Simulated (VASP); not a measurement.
# RbNbTe2 (P-6m2) in VASP: a series of runs, part 2 of 2

VASP 6.6.1. Earlier steps stand in the parts before.

## (5) Relaxation of shape and atoms at fixed volume, PBE (27.22 Å³/atom)

This run uses another cell than the first one, of 27.22 Å³/atom.

File INCAR:

```
SYSTEM = RbNbTe2
  ALGO = Normal
  EDIFF = 1E-6
  EDIFFG = -0.01
  ENCUT = 600
  GGA = PE
  IBRION = 2
  ISIF = 4
  ISMEAR = 0
  LASPH = .True.
  LCHARG = .False.
  LREAL = .False.
  LWAVE = .False.
  NELM = 60
  NSW = 50
  PREC = Accurate
  SIGMA = 0.02
```

File KPOINTS:

```
k-points
0
Gamma
  12 12 4
  0 0 0
```

File POSCAR:

```
RbNbTe2
1.0
    3.7664007309      0.0000000279      0.0000000000
   -1.8832003896      3.2617986998      0.0000000000
    0.0000000000      0.0000000000      8.8628342246
Rb Nb Te
1 1 2
Direct
    0.0000000000      0.0000000000      0.5000000000
    0.0000000000      0.0000000000      0.0000000000
    0.3333333333      0.6666666667      0.1954011068
    0.3333333333      0.6666666667      0.8045988932
```

Potentials or basis: VASP PAW PBE potentials, release 64 (Rb_sv, Nb_sv, Te).

Run with:

```bash
$ cat potpaw_PBE.64/Rb_sv/POTCAR potpaw_PBE.64/Nb_sv/POTCAR potpaw_PBE.64/Te/POTCAR > POTCAR
$ mpirun -np 1 vasp_std > vasp.out
```

OUTCAR:

```text
SYSTEM = RbNbTe2
   EDIFF = 1E-6
   EDIFFG = -0.01
   ENCUT = 600
   GGA = PE
   IBRION = 2
   ISIF = 4
   ISMEAR = 0
   LASPH = .True.
   LREAL = .False.
   NELM = 60
   NSW = 50
   PREC = Accurate

 ion  position               nearest neighbor table
   1  0.000  0.000  0.500-   3 3.47   4 3.47   3 3.47   4 3.47   3 3.47   4 3.47
   2  0.000  0.000  0.000-   3 2.78   4 2.78   3 2.78   4 2.78   3 2.78   4 2.78
   3  0.333  0.667  0.195-   2 2.78   2 2.78   2 2.78   4 3.46   1 3.47   1 3.47   1 3.47
   4  0.333  0.667  0.805-   2 2.78   2 2.78   2 2.78   3 3.46   1 3.47   1 3.47   1 3.47

  LATTYP: Found a hexagonal cell.
 ALAT       =     3.7664007309
 C/A-ratio  =     2.3531309751

  Lattice vectors:

 A1 = (   3.7664007309,   0.0000000279,   0.0000000000)
 A2 = (  -1.8832003896,   3.2617986998,   0.0000000000)
[... 339 lines left out ...]
  free energy    TOTEN  =       -19.73249644 eV

  energy without entropy =      -19.73249644  energy(sigma->0) =      -19.73249644

 E-fermi :   7.3682     XC(G=0):  -9.8329

 val. band max:        7.1471737526   @ k =   0.3333   0.3333   0.0000
 cond. band min:       7.8955353837   @ k =   0.2500  -0.0000   0.0000
 fundamental gap:      0.7483616311
 Fermi energy:         7.3681848203

 k-point     1 :       0.0000    0.0000    0.0000
  band No.  band energies     occupation
      1     -48.0562      2.00000
      2     -24.1570      2.00000
      3     -24.1037      2.00000
      4     -24.1037      2.00000
      5     -21.3521      2.00000
      6      -6.0442      2.00000
[... 565 lines left out ...]
     20       9.0835      0.00000
     21      10.0067      0.00000

 [... further k-points ...]

------------------------ aborting loop because EDIFF is reached ----------------------------------------

  FORCE on cell =-STRESS in cart. coord.  units (eV):
  Direction    XX          YY          ZZ          XY          YZ          ZX
  --------------------------------------------------------------------------------------
  -------------------------------------------------------------------------------------
  Total        3.2608644      3.2608644      3.2670936      0.0000000      0.0000000      0.0000000
  in kB       47.9829580     47.9829580     48.0746196      0.0000000      0.0000000      0.0000000
  external PRESSURE =      48.0135119 kB  Pullay stress =       0.0000000 kB
[... 19 lines left out ...]
  FREE ENERGIE OF THE ION-ELECTRON SYSTEM (eV)
  ---------------------------------------------------
  free  energy   TOTEN  =       -19.7324964403 eV

  energy  without entropy=      -19.7324964403  energy(sigma->0) =      -19.73249644

 reached required accuracy - stopping structural energy minimisation
```

OSZICAR:

```text
N       E                     dE             d eps       ncg     rms          rms(c)
DAV:   1     0.281871665783E+03    0.28187E+03   -0.16993E+04  2394   0.163E+03
DAV:   2     0.299233419857E+01   -0.27888E+03   -0.27191E+03  3172   0.423E+02
DAV:   3    -0.194455171920E+02   -0.22438E+02   -0.22061E+02  3962   0.968E+01
[... 36 lines left out ...]
DAV:   1    -0.197327079577E+02   -0.24847E-03   -0.17392E-02  2479   0.101E+00    0.108E-01
DAV:   2    -0.197325554457E+02    0.15251E-03   -0.88723E-04  2894   0.220E-01    0.501E-02
DAV:   3    -0.197325101025E+02    0.45343E-04   -0.10184E-04  3803   0.772E-02    0.235E-02
DAV:   4    -0.197324965658E+02    0.13537E-04   -0.40279E-05  3400   0.402E-02    0.991E-03
DAV:   5    -0.197324964403E+02    0.12551E-06   -0.48913E-06  2821   0.129E-02
   5 F= -.19732496E+02 E0= -.19732496E+02  d E =-.146602E-03
```

CONTCAR:

```text
RbNbTe2
   1.00000000000000
     3.7598456006219538    0.0000000278534672   -0.0000000000000000
    -1.8799228244171917    3.2561217904653614    0.0000000000000000
     0.0000000000000000    0.0000000000000000    8.8937651106319269
  Rb              Nb              Te
     1     1     2
Direct
     0.0000000000000000    0.0000000000000000    0.5000000000000000
     0.0000000000000000    0.0000000000000000    0.0000000000000000
     0.3333333332999970    0.6666666667000030    0.1973715229462095
     0.3333333332999970    0.6666666667000030    0.8026284770537904

  0.00000000E+00  0.00000000E+00  0.00000000E+00
  0.00000000E+00  0.00000000E+00  0.00000000E+00
  0.00000000E+00  0.00000000E+00  0.00000000E+00
  0.00000000E+00  0.00000000E+00  0.00000000E+00
```

Wall time 14 min (1 thread of Intel Xeon 8259CL, shared host); peak memory 0.37 GiB.

What came out:

```yaml
Free_energy: -19.7325 eV
Energy_gained_by_relaxing: 1.5 meV/atom
Ionic_steps: 5
Pressure_after_relaxing: 4.8 GPa
Band_gap_on_the_k_mesh: 0.75 eV (least direct gap 0.98 eV)
```

The path:
| step | energy change (eV) | largest force (eV/Å) | pressure (GPa) | volume (Å³) |
| --- | --- | --- | --- | --- |
| 1 | 0.0000 | 0.2768 | 5.37 | 108.88 |
| 2 | -0.0056 | 0.0467 | 4.87 | 108.88 |
| 3 | -0.0057 | 0.0209 | 4.82 | 108.88 |
| 4 | -0.0058 | 0.0113 | 4.81 | 108.88 |
| 5 | -0.0058 | 0.0002 | 4.80 | 108.88 |

Final structure:
```yaml
crystal:
  lattice:
    - [3.75985, 0.00000, 0.00000]
    - [-1.87992, 3.25612, 0.00000]
    - [0.00000, 0.00000, 8.89377]
  atoms:
    - { symbol: Rb, position: [0.00000, 0.00000, 0.50000] }
    - { symbol: Nb, position: [0.00000, 0.00000, 0.00000] }
    - { symbol: Te, position: [0.33333, 0.66667, 0.19737] }
    - { symbol: Te, position: [0.33333, 0.66667, 0.80263] }
```

Levels at points of the mesh, in eV from the valence-band top:
| k point | band 15 | band 16 | band 17 | band 18 | band 19 | band 20 |
| --- | --- | --- | --- | --- | --- | --- |
| (0.00, 0.00, 0.00) | -1.27 | -1.27 | -0.87 | 1.64 | 2.09 | 2.09 |
| (0.50, 0.00, 0.00) | -2.55 | -1.38 | -0.90 | 1.11 | 1.51 | 1.95 |
| (0.00, 0.00, 0.50) | -1.27 | -1.27 | -0.04 | 1.57 | 1.98 | 1.98 |
| (0.50, 0.00, 0.50) | -2.23 | -1.50 | -0.94 | 1.30 | 1.49 | 1.70 |

Caveat: spin-orbit coupling is left out, which moves the levels of the heavy elements.

## (6) Single point, PBE (30.81 Å³/atom)

This run uses another cell than the first one, of 30.81 Å³/atom.

File INCAR:

```
SYSTEM = RbNbTe2
  ALGO = Normal
  EDIFF = 1E-6
  ENCUT = 520
  GGA = PE
  ISIF = 2
  ISMEAR = 0
  LASPH = .TRUE.
  LCHARG = .TRUE.
  LELF = .TRUE.
  LREAL = .FALSE.
  LVHAR = .TRUE.
  LWAVE = .FALSE.
  NBANDS = 25
  NELM = 60
  PREC = Accurate
  SIGMA = 0.02
```

File KPOINTS:

```
k-points
0
G
  12 12 4
  0 0 0
```

File POSCAR:

```
RbNbTe2
1.0
    3.9340432543      0.0000000292      0.0000000000
   -1.9670216525      3.4069813832      0.0000000000
    0.0000000000      0.0000000000      9.1948203450
Rb Nb Te
1 1 2
Direct
    0.0000000000      0.0000000000      0.5000000000
    0.0000000000      0.0000000000      0.0000000000
    0.3333333333      0.6666666667      0.1888945444
    0.3333333333      0.6666666667      0.8111054556
```

Potentials or basis: VASP PAW PBE potentials, release 64 (Rb_sv, Nb_sv, Te).

Run with:

```bash
$ cat potpaw_PBE.64/Rb_sv/POTCAR potpaw_PBE.64/Nb_sv/POTCAR potpaw_PBE.64/Te/POTCAR > POTCAR
$ mpirun -np 1 vasp_std > vasp.out
```

Run time: 3.6 min. Hardware: 1 thread of Oxide Virtual Turin-like, shared host; peak memory 0.33 GiB.

Results (log left out):

```
Free energy            : -19.8685 eV
Pressure               : -1.2 GPa
Largest force          : 0.025 eV/Å
Band gap on the k mesh : 0.53 eV (least direct gap 0.71 eV)
```

Forces on the atoms (eV/Å):
```
Rb   0.000  0.000  0.000
Nb   0.000  0.000  0.000
Te   0.000  0.000 -0.025
Te   0.000  0.000  0.025
```

Levels at points of the mesh, in eV from the valence-band top:
```
           k point  band 15  band 16  band 17  band 18  band 19  band 20
(0.00, 0.00, 0.00)    -1.52    -1.52    -0.79     1.22     1.71     1.71
(0.50, 0.00, 0.00)    -2.27    -1.72    -0.84     1.07     1.08     1.38
(0.00, 0.00, 0.50)    -1.51    -1.51     0.00     1.32     1.64     1.64
(0.50, 0.00, 0.50)    -2.09    -1.78    -0.85     1.06     1.21     1.28
```

Caveat: spin-orbit coupling is left out, which moves the levels of the heavy elements.

## (7) Overview

| task | cell | cutoff (eV) | gap on the mesh (eV) | pressure (GPa) | largest force (eV/Å) |
| --- | --- | --- | --- | --- | --- |
| relaxation of cell and atoms | relaxed from a = 3.893, b = 3.893, c = 9.116 Å, angles 90.0, 90.0, 120.0°, 4 atoms, atomic positions A | 600 | 0.60 | 0.0 | - |
| relaxation of shape and atoms at fixed volume | relaxed from a = 3.932, b = 3.932, c = 9.206 Å, angles 90.0, 90.0, 120.0°, 4 atoms, atomic positions A | 600 | 0.52 | -1.1 | - |
| relaxation of shape and atoms at fixed volume | relaxed from a = 3.719, b = 3.719, c = 8.790 Å, angles 90.0, 90.0, 120.0°, 4 atoms, atomic positions B | 600 | 0.75 | 7.0 | 0.01 |
| relaxation of shape and atoms at fixed volume | relaxed from a = 3.766, b = 3.766, c = 8.863 Å, angles 90.0, 90.0, 120.0°, 4 atoms, atomic positions C | 600 | 0.75 | 4.8 | - |
| single point | a = 3.934, b = 3.934, c = 9.195 Å, angles 90.0, 90.0, 120.0°, 4 atoms, atomic positions D | 520 | 0.53 | -1.2 | 0.02 |

Alike in all rows: level PBE; potentials or basis VASP PAW PBE potentials, release 64 (Rb_sv, Nb_sv, Te); no spin polarisation; k mesh 12 × 12 × 4; smearing gaussian 0.02 eV.

Caveats: spin-orbit coupling is left out, which moves the levels of the heavy elements.

Absolute energies hang on the potentials; compare differences alone.
